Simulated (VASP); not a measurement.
# B6As (P6/mmm) in VASP: single point with PBE

Aim: the single point of B6As with PBE.

Everything below comes from runs of VASP 6.6.1. Logs are shortened: lines on timing, memory, paths and dates and some standing lists are left out, and cuts for length are marked.

## Step 1: The cell of the first run

Symmetry: P6/mmm, No. 191, hexagonal system. The conventional cell has a = 5.458 Å, b = 5.458 Å, c = 3.718 Å, α = 90.00°, β = 90.00°, γ = 120.00°. B (site symmetry m2m) has 3 B at 1.62 to 1.92 Å and 1 As at 1.92 Å within 2.2 Å. Within 2.5 Å of As (site symmetry 6/mmm) lie 6 B at 1.92 Å.

## Step 2: Single point, PBE

Contents of POSCAR:

```
B6As
1.0
    5.4577668847      0.0000000000      0.0000000000
   -2.7288834423      4.7265647701      0.0000000000
    0.0000000000      0.0000000000      3.7177788935
B As
6 1
Direct
    0.3516535247      0.0000000000      0.0000000000
    0.0000000000      0.3516535247      0.0000000000
    0.6483464753      0.6483464753      0.0000000000
    0.6483464753      0.0000000000      0.0000000000
    0.0000000000      0.6483464753      0.0000000000
    0.3516535247      0.3516535247      0.0000000000
    0.0000000000      0.0000000000      0.0000000000
```

Contents of INCAR.step1:

```
SYSTEM = B6As
ALGO = Normal
EDIFF = 1E-6
ENCUT = 520
GGA = PE
ISIF = 2
ISMEAR = 0
LASPH = .TRUE.
LCHARG = .TRUE.
LREAL = .FALSE.
LWAVE = .FALSE.
NBANDS = 20
NELM = 100
PREC = Accurate
SIGMA = 0.1
```

Contents of KPOINTS.step1:

```
k-points
0
G
  9 9 10
  0 0 0
```

Contents of INCAR.step2:

```
SYSTEM = B6As
ALGO = Normal
EDIFF = 1E-6
ENCUT = 520
GGA = PE
ICHARG = 11
ISIF = 2
ISMEAR = -5
LASPH = .TRUE.
LCHARG = .FALSE.
LORBIT = 10
LREAL = .FALSE.
LWAVE = .FALSE.
NEDOS = 2001
NELM = 100
PREC = Accurate
SIGMA = 0.1
```

Contents of KPOINTS.step2:

```
k-points
0
G
  14 14 15
  0 0 0
```

Potentials or basis: VASP PAW PBE potentials, release 64 (B, As).

Started as:

```bash
$ cat potpaw_PBE.64/B/POTCAR potpaw_PBE.64/As/POTCAR > POTCAR
$ cp INCAR.step1 INCAR
$ cp KPOINTS.step1 KPOINTS
$ mpirun -np 1 vasp_std > vasp.out
$ cp INCAR.step2 INCAR
$ cp KPOINTS.step2 KPOINTS
$ mpirun -np 1 vasp_std > vasp.out
```

OUTCAR:

```text
SYSTEM = B6As
   EDIFF = 1E-6
   ENCUT = 520
   GGA = PE
   ICHARG = 11
   ISIF = 2
   ISMEAR = -5
   LASPH = .TRUE.
   LORBIT = 10
   LREAL = .FALSE.
   NELM = 100
   PREC = Accurate

 ion  position               nearest neighbor table
   1  0.352  0.000  0.000-   4 1.62   6 1.92   7 1.92   5 1.92
   2  0.000  0.352  0.000-   5 1.62   7 1.92   6 1.92   4 1.92
   3  0.648  0.648  0.000-   6 1.62   4 1.92   5 1.92   7 1.92
   4  0.648  0.000  0.000-   1 1.62   3 1.92   7 1.92   2 1.92
   5  0.000  0.648  0.000-   2 1.62   7 1.92   3 1.92   1 1.92
   6  0.352  0.352  0.000-   3 1.62   1 1.92   2 1.92   7 1.92
   7  0.000  0.000  0.000-   2 1.92   5 1.92   4 1.92   1 1.92   3 1.92   6 1.92

  LATTYP: Found a hexagonal cell.
 ALAT       =     5.4577668847
 C/A-ratio  =     0.6811904891

  Lattice vectors:

 A1 = (   5.4577668847,   0.0000000000,   0.0000000000)
 A2 = (  -2.7288834423,   4.7265647701,   0.0000000000)
 A3 = (   0.0000000000,   0.0000000000,   3.7177788935)

Analysis of symmetry for initial positions (statically):
=====================================================================
 Subroutine PRICEL returns:
 Original cell was already a primitive cell.

 Routine SETGRP: Setting up the symmetry group for a
 hexagonal supercell.

 Subroutine GETGRP returns: Found 24 space group operations
 (whereof 24 operations were pure point group operations)
 out of a pool of 24 trial point group operations.

The static configuration has the point symmetry D_6h.

Analysis of symmetry for dynamics (positions and initial velocities):
=====================================================================
 Subroutine PRICEL returns:
 Original cell was already a primitive cell.

 Routine SETGRP: Setting up the symmetry group for a
 hexagonal supercell.

 Subroutine GETGRP returns: Found 24 space group operations
 (whereof 24 operations were pure point group operations)
 out of a pool of 24 trial point group operations.

The dynamic configuration has the point symmetry D_6h.

 Subroutine INISYM returns: Found 24 space group operations
 (whereof 24 operations are pure point group operations),
 and found     1 'primitive' translations

----------------------------------------------------------------------------------------

                                     Primitive cell

  volume of cell :      95.9056

  direct lattice vectors                    reciprocal lattice vectors
     5.457766885  0.000000000  0.000000000     0.183225121  0.105785073  0.000000000
    -2.728883442  4.726564770  0.000000000     0.000000000  0.211570146  0.000000000
     0.000000000  0.000000000  3.717778893     0.000000000  0.000000000  0.268977803

[... 122 lines left out ...]
   AEXX    =    0.0000 exact exchange contribution
   IVDW    =     0    specifies the selected vdW correction
   LEPSILON=     F    determine dielectric tensor
   LRPA    =     F    only Hartree local field effects (RPA)
 non-spin polarized calculation
 Fermi weights with tetrahedron method with Bloechl corrections
  energy-cutoff  :      520.00
  volume of cell :       95.91
 maximum number of plane-waves:      2612
 NGX is ok and might be reduce to    42

 number of electron      23.0000001 magnetization

 Free energy of the ion-electron system (eV)
  ---------------------------------------------------
  ext. energy  EPLUGINS =         0.00000000
  ---------------------------------------------------
  free energy    TOTEN  =       -35.92751492 eV

  energy without entropy =      -35.92751492  energy(sigma->0) =      -35.92751492

 E-fermi :   2.3976     XC(G=0):  -9.0811

 val. band max:        2.4196811989   @ k =   0.2143   0.1429   0.0000
 cond. band min:       2.4014832494   @ k =   0.3571   0.1429   0.1333
 fundamental gap:     -0.0181979496
 Fermi energy:         2.3976119536

 k-point     1 :       0.0000    0.0000    0.0000
  band No.  band energies     occupation
      1     -13.5514      2.00000
      2      -7.7315      2.00000
      3      -7.7315      2.00000
      4      -5.8950      2.00000
      5      -4.2667      2.00000
      6      -4.2667      2.00000
      7      -2.1810      2.00000
      8      -1.4198      2.00000
      9       1.4444      2.00000
     10       1.4444      2.00000
     11       4.6223      0.00000
     12       4.6223      0.00000
     13       4.7739      0.00000
     14       4.7747      0.00000
[... 401 lines left out ...]
      2      -8.5884      2.00000
      3      -8.4361      2.00000
      4      -4.2818      2.00000
      5      -3.9373      2.00000
      6      -3.3071      2.00000
      7      -1.0677      2.00000
      8      -0.8942      2.00000
      9      -0.7070      2.00000
     10       1.2140      2.00000
     11       1.9475      2.00000
     12       2.1840      2.09243
     13       3.6942      0.00000
     14       5.9358      0.00000
     15       6.3170      0.00000

 [... further k-points ...]
[... 5 lines left out ...]
  --------------------------------------------------------------------------------------
  -------------------------------------------------------------------------------------
  Total        0.4952980      0.4952980      0.0471458      0.0000000     -0.0000000      0.0000000
  in kB        8.2743324      8.2743324      0.7876064      0.0000000     -0.0000000      0.0000000
  external PRESSURE =       5.7787571 kB  Pullay stress =       0.0000000 kB

 VOLUME and BASIS-vectors are now :
 -----------------------------------------------------------------------------
  energy-cutoff  :      520.00
  volume of cell :       95.91
      direct lattice vectors                 reciprocal lattice vectors
     5.457766885  0.000000000  0.000000000     0.183225121  0.105785073  0.000000000
    -2.728883442  4.726564770  0.000000000     0.000000000  0.211570146  0.000000000
     0.000000000  0.000000000  3.717778893     0.000000000  0.000000000  0.268977803

 POSITION                                       TOTAL-FORCE (eV/Angst)
 -----------------------------------------------------------------------------------
      1.91924      0.00000      0.00000         0.110328      0.000000      0.000000
     -0.95962      1.66211      0.00000        -0.055164      0.095547     -0.000000
      1.76926      3.06445      0.00000        -0.055164     -0.095547     -0.000000
      3.53852      0.00000      0.00000        -0.110328     -0.000000      0.000000
     -1.76926      3.06445      0.00000         0.055164     -0.095547      0.000000
      0.95962      1.66211      0.00000         0.055164      0.095547      0.000000
      0.00000      0.00000      0.00000        -0.000000      0.000000     -0.000000
 -----------------------------------------------------------------------------------
    total drift:                               -0.000000      0.000000      0.000000

  FREE ENERGIE OF THE ION-ELECTRON SYSTEM (eV)
  ---------------------------------------------------
  free  energy   TOTEN  =       -35.9275149161 eV

  energy  without entropy=      -35.9275149161  energy(sigma->0) =      -35.92751492

 total charge

# of ion       s       p       d       tot
------------------------------------------
    1        0.702   1.167   0.000   1.869
    2        0.702   1.167   0.000   1.869
    3        0.702   1.167   0.000   1.869
    4        0.702   1.167   0.000   1.869
    5        0.702   1.167   0.000   1.869
    6        0.702   1.167   0.000   1.869
    7        1.103   1.728   0.334   3.165
--------------------------------------------------
tot          5.315   8.730   0.334  14.379
```

OUTCAR.step1:

```text
SYSTEM = B6As
   EDIFF = 1E-6
   ENCUT = 520
   GGA = PE
   ISIF = 2
   ISMEAR = 0
[... 794 lines left out ...]
      3.53852      0.00000      0.00000        -0.105760     -0.000000     -0.000000
     -1.76926      3.06445      0.00000         0.052880     -0.091591      0.000000
      0.95962      1.66211      0.00000         0.052880      0.091591     -0.000000
      0.00000      0.00000      0.00000         0.000000     -0.000000      0.000000
 -----------------------------------------------------------------------------------
    total drift:                               -0.000000      0.000000      0.000000

  FREE ENERGIE OF THE ION-ELECTRON SYSTEM (eV)
  ---------------------------------------------------
  free  energy   TOTEN  =       -35.9285790637 eV

  energy  without entropy=      -35.9223914359  energy(sigma->0) =      -35.92548525
```

It took 2.3 min on 1 thread of Intel Xeon 6975P-C (Granite Rapids), shared host; peak memory 0.4 GiB.

Results:

* Valence electrons inside the program's atomic spheres: B 1.87; As 3.17

Levels at points of the mesh, in eV from the Fermi level:
| k point | band 9 | band 10 | band 11 | band 12 | band 13 | band 14 | band 15 |
| --- | --- | --- | --- | --- | --- | --- | --- |
| (0.00, 0.00, 0.00) | -0.95 | -0.95 | 2.22 | 2.22 | 2.38 | 2.38 | 2.88 |
| (0.50, 0.00, 0.00) | -3.20 | -1.69 | -0.74 | 0.86 | 1.85 | 2.31 | 3.97 |

Caveat: this functional lacks dispersion, which binds the layers, so the pressure and a relaxed spacing across them are unreliable; tetrahedron occupations give inexact forces and stress in metals.
